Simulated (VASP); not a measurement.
# TaSi2 (P3_212) in VASP: notebook, part 2 of 2

VASP 6.6.1. The steps go on from the part before.

**3. Single point, PBE (atoms displaced along a vibrational mode)**

Input file INCAR:

```
PREC = Accurate ; ENCUT = 500
EDIFF = 1E-6 ; ISMEAR = 0
SIGMA = 0.15 ; LREAL = False
LASPH = True ; NELM = 120
ALGO = Normal ; ISIF = 2
LWAVE = False ; LCHARG = True
GGA = PE ; LELF = True
LVHAR = True ; NBANDS = 38
GGA_COMPAT = False
```

Input file KPOINTS:

```
Automatic mesh
0
Gamma
  12 12 6
```

Input file POSCAR:

```
TaSi2
1.0
    4.8057072896      0.0000000000      0.0000000000
   -2.4028536448      4.1618645960      0.0000000000
    0.0000000000      0.0000000000      6.5973471102
Ta Si
3 6
Direct
    0.5180207689      0.0360415378      0.5000000000
    0.5180207689      0.4819792311      0.8333333333
   -0.0360415378      0.4819792311      0.1666666667
    0.1720418416      0.3440836831      0.5000000000
    0.8541997496      0.1458002504      0.8333333333
    0.6559163169      0.8279581584      0.1666666667
    0.8541997496      0.7083994991      0.5000000000
    0.1720418416      0.8279581584      0.8333333333
    0.2916005009      0.1458002504      0.1666666667
```

Potentials or basis: VASP PAW PBE potentials, release 64 (Ta_pv, Si).

The run is started by

```sh
cat potpaw_PBE.64/Ta_pv/POTCAR potpaw_PBE.64/Si/POTCAR > POTCAR
mpirun -np 1 vasp_std > vasp.out
```

OUTCAR:

```text
PREC = Accurate
   ENCUT = 500
   EDIFF = 1E-6
   ISMEAR = 0
   LREAL = False
   LASPH = True
   NELM = 120
   ISIF = 2
   GGA = PE

 ion  position               nearest neighbor table
   1  0.518  0.036  0.500-   9 2.62   5 2.62   8 2.63   6 2.63   4 2.72   4 2.72   7 2.76   7 2.76
                             7 2.80   4 2.88   2 3.07   3 3.07   2 3.45   3 3.45
   2  0.518  0.482  0.833-   7 2.62   9 2.62   4 2.63   6 2.63   8 2.72   8 2.72   5 2.76   5 2.76
                             5 2.80   8 2.88   1 3.07   3 3.07   1 3.45   3 3.45
   3  0.964  0.482  0.167-   7 2.62   5 2.62   4 2.63   8 2.63   6 2.72   6 2.72   9 2.76   9 2.76
                             9 2.80   6 2.88   1 3.07   2 3.07   1 3.45   2 3.45
   4  0.172  0.344  0.500-   5 2.57   9 2.57   2 2.63   3 2.63   7 2.65   1 2.72   1 2.72   7 2.84
                             7 2.84   1 2.88
   5  0.854  0.146  0.833-   4 2.57   6 2.57   1 2.62   3 2.62   8 2.65   2 2.76   2 2.76   2 2.80
                             8 2.84   8 2.84   7 3.04   9 3.04
   6  0.656  0.828  0.167-   7 2.57   5 2.57   1 2.63   2 2.63   9 2.65   3 2.72   3 2.72   9 2.84
                             9 2.84   3 2.88
   7  0.854  0.708  0.500-   8 2.57   6 2.57   3 2.62   2 2.62   4 2.65   1 2.76   1 2.76   1 2.80
                             4 2.84   4 2.84   5 3.04   9 3.04
   8  0.172  0.828  0.833-   7 2.57   9 2.57   1 2.63   3 2.63   5 2.65   2 2.72   2 2.72   5 2.84
                             5 2.84   2 2.88
   9  0.292  0.146  0.167-   4 2.57   8 2.57   1 2.62   2 2.62   6 2.65   3 2.76   3 2.76   3 2.80
                             6 2.84   6 2.84   7 3.04   5 3.04

  LATTYP: Found a hexagonal cell.
 ALAT       =     4.8057072896
 C/A-ratio  =     1.3728150119

  Lattice vectors:

 A1 = (   4.8057072896,   0.0000000000,   0.0000000000)
 A2 = (  -2.4028536448,   4.1618645960,   0.0000000000)
 A3 = (   0.0000000000,   0.0000000000,   6.5973471102)

Analysis of symmetry for initial positions (statically):
=====================================================================
 Subroutine PRICEL returns:
 Original cell was already a primitive cell.

 Routine SETGRP: Setting up the symmetry group for a
 hexagonal supercell.

 Subroutine GETGRP returns: Found  6 space group operations
 (whereof  2 operations were pure point group operations)
 out of a pool of 24 trial point group operations.
[... 163 lines left out ...]
 Gauss-broadening in eV      SIGMA  =   0.15
  energy-cutoff  :      500.00
  volume of cell :      131.95
 maximum number of plane-waves:      3396
   NGX = 17   NGY = 17   NGZ = 25

 number of electron      57.0000003 magnetization

 Free energy of the ion-electron system (eV)
  ---------------------------------------------------
  ext. energy  EPLUGINS =         0.00000000
  ---------------------------------------------------
  free energy    TOTEN  =       -71.97843343 eV

  energy without entropy =      -71.93908319  energy(sigma->0) =      -71.95875831

 E-fermi :   9.2982     XC(G=0): -12.0150

 val. band max:        9.2962596075   @ k =   0.3333   0.0833   0.3333
 cond. band min:       9.2985889640   @ k =   0.3333   0.2500   0.5000
 fundamental gap:      0.0023293565
 Fermi energy:         9.2982007608

 k-point     1 :       0.0000    0.0000    0.0000
  band No.  band energies     occupation
      1     -25.2056      2.00000
      2     -25.2056      2.00000
      3     -25.1818      2.00000
      4     -25.1090      2.00000
      5     -25.1090      2.00000
      6     -25.0665      2.00000
[... 973 lines left out ...]
     37      13.1824      0.00000
     38      13.3384      0.00000

 [... further k-points ...]

------------------------ aborting loop because EDIFF is reached ----------------------------------------

  FORCE on cell =-STRESS in cart. coord.  units (eV):
  Direction    XX          YY          ZZ          XY          YZ          ZX
  --------------------------------------------------------------------------------------
  -------------------------------------------------------------------------------------
  Total        0.4072727      0.4072727      0.5466043      0.0000000      0.0000000      0.0000000
  in kB        4.9451706      4.9451706      6.6369575      0.0000000      0.0000000      0.0000000
  external PRESSURE =       5.5090996 kB  Pullay stress =       0.0000000 kB

 VOLUME and BASIS-vectors are now :
 -----------------------------------------------------------------------------
  energy-cutoff  :      500.00
  volume of cell :      131.95
      direct lattice vectors                 reciprocal lattice vectors
     4.805707290  0.000000000  0.000000000     0.208085915  0.120138459  0.000000000
    -2.402853645  4.161864596  0.000000000     0.000000000  0.240276918  0.000000000
     0.000000000  0.000000000  6.597347110     0.000000000  0.000000000  0.151576078

 POSITION                                       TOTAL-FORCE (eV/Angst)
 -----------------------------------------------------------------------------------
      2.40285      0.15000      3.29867        -0.000000     -1.146522     -0.000000
      1.33133      2.00593      5.49779        -0.992917      0.573261      0.000000
      3.47438      2.00593      1.09956         0.992917      0.573261     -0.000000
      0.00000      1.43203      3.29867        -0.000000     -0.064014     -0.000000
      3.75470      0.60680      5.49779        -0.169241      0.097711      0.000000
      1.16268      3.44585      1.09956         0.055438      0.032007      0.000000
      2.40285      2.94826      3.29867         0.000000     -0.195422     -0.000000
     -1.16268      3.44585      5.49779        -0.055438      0.032007     -0.000000
      1.05101      0.60680      1.09956         0.169241      0.097711     -0.000000
 -----------------------------------------------------------------------------------
    total drift:                                0.000000     -0.000000      0.000000

  FREE ENERGIE OF THE ION-ELECTRON SYSTEM (eV)
  ---------------------------------------------------
  free  energy   TOTEN  =       -71.9784334258 eV

  energy  without entropy=      -71.9390831912  energy(sigma->0) =      -71.95875831
```

OSZICAR:

```text
N       E                     dE             d eps       ncg     rms          rms(c)
DAV:   1     0.373989982040E+03    0.37399E+03   -0.27508E+04  7616   0.137E+03
DAV:   2    -0.552890664151E+02   -0.42928E+03   -0.41777E+03  8684   0.352E+02
DAV:   3    -0.739871734379E+02   -0.18698E+02   -0.18321E+02  9682   0.644E+01
DAV:   4    -0.743393966206E+02   -0.35222E+00   -0.34955E+00  9616   0.870E+00
DAV:   5    -0.743444793412E+02   -0.50827E-02   -0.50783E-02  9388   0.111E+00    0.308E+01
DAV:   6    -0.722274476820E+02    0.21170E+01   -0.84318E+00  9694   0.131E+01    0.141E+01
DAV:   7    -0.720047113489E+02    0.22274E+00   -0.59860E-01  9320   0.377E+00    0.448E+00
DAV:   8    -0.719793462893E+02    0.25365E-01   -0.56766E-02  9948   0.115E+00    0.523E-01
DAV:   9    -0.719784944593E+02    0.85183E-03   -0.42627E-03  9704   0.327E-01    0.272E-01
DAV:  10    -0.719784452047E+02    0.49255E-04   -0.62200E-04  9534   0.143E-01    0.663E-02
DAV:  11    -0.719784382048E+02    0.69999E-05   -0.48268E-05  9456   0.365E-02    0.192E-02
DAV:  12    -0.719784351399E+02    0.30650E-05   -0.67237E-06  8922   0.136E-02    0.379E-03
DAV:  13    -0.719784336023E+02    0.15376E-05   -0.50314E-07  5600   0.402E-03    0.104E-03
DAV:  14    -0.719784334258E+02    0.17649E-06   -0.11009E-07  5594   0.157E-03
   1 F= -.71978433E+02 E0= -.71958758E+02  d E =-.393502E-01
```

stdout:

```text
POSCAR found type information on POSCAR TaSi
 POSCAR found :  2 types and       9 ions
 scaLAPACK will be used
 LDA part: xc-table for (Slater+PW92), standard interpolation
 POSCAR, INCAR and KPOINTS ok, starting setup
 FFT: planning ... GRIDC
 FFT: planning ... GRID_SOFT
 FFT: planning ... GRID
 WAVECAR not read
 entering main loop
```

Wall time 8.6 min (1 thread of Oxide Virtual Turin-like, shared host); peak memory 0.45 GiB.

Results:

| Property | Result |
| --- | --- |
| Free energy | -71.9784 eV |
| Pressure | 0.6 GPa |
| Largest force | 1.147 eV/Å |
| Band gap on the k mesh | zero (an odd number of electrons rules out a gap without spin polarisation) |

Forces in eV/Å, atoms in the order of the input:
```
Ta   0.000 -1.147  0.000
Ta  -0.993  0.573  0.000
Ta   0.993  0.573  0.000
Si   0.000 -0.064  0.000
Si  -0.169  0.098  0.000
Si   0.055  0.032  0.000
Si   0.000 -0.195  0.000
Si  -0.055  0.032  0.000
Si   0.169  0.098  0.000
```

Stress tensor (GPa, compression positive):
```
0.49 0.00 0.00
0.00 0.49 0.00
0.00 0.00 0.66
```

Levels at points of the mesh, in eV from the Fermi level:
| k point | band 26 | band 27 | band 28 | band 29 | band 30 | band 31 | band 32 | band 33 |
| --- | --- | --- | --- | --- | --- | --- | --- | --- |
| (0.00, 0.00, 0.00) | -2.33 | -2.13 | -2.13 | -1.66 | 0.78 | 2.61 | 2.61 | 2.70 |
| (0.50, 0.00, 0.00) | -1.31 | -1.02 | 0.07 | 0.18 | 0.86 | 1.16 | 1.43 | 1.77 |
| (0.00, 0.00, 0.50) | -1.99 | -1.88 | -1.88 | 1.15 | 1.15 | 2.36 | 2.36 | 2.72 |
| (0.50, 0.00, 0.50) | -1.93 | -1.74 | -0.96 | -0.03 | 1.47 | 1.79 | 2.14 | 2.20 |

Caveat: the cell differs from its parent crystal (atoms displaced along a vibrational mode); spin-orbit coupling is left out, which moves the levels of the heavy elements; an odd number of electrons without spin polarisation forces a metal; a magnetic or distorted state may lie lower.
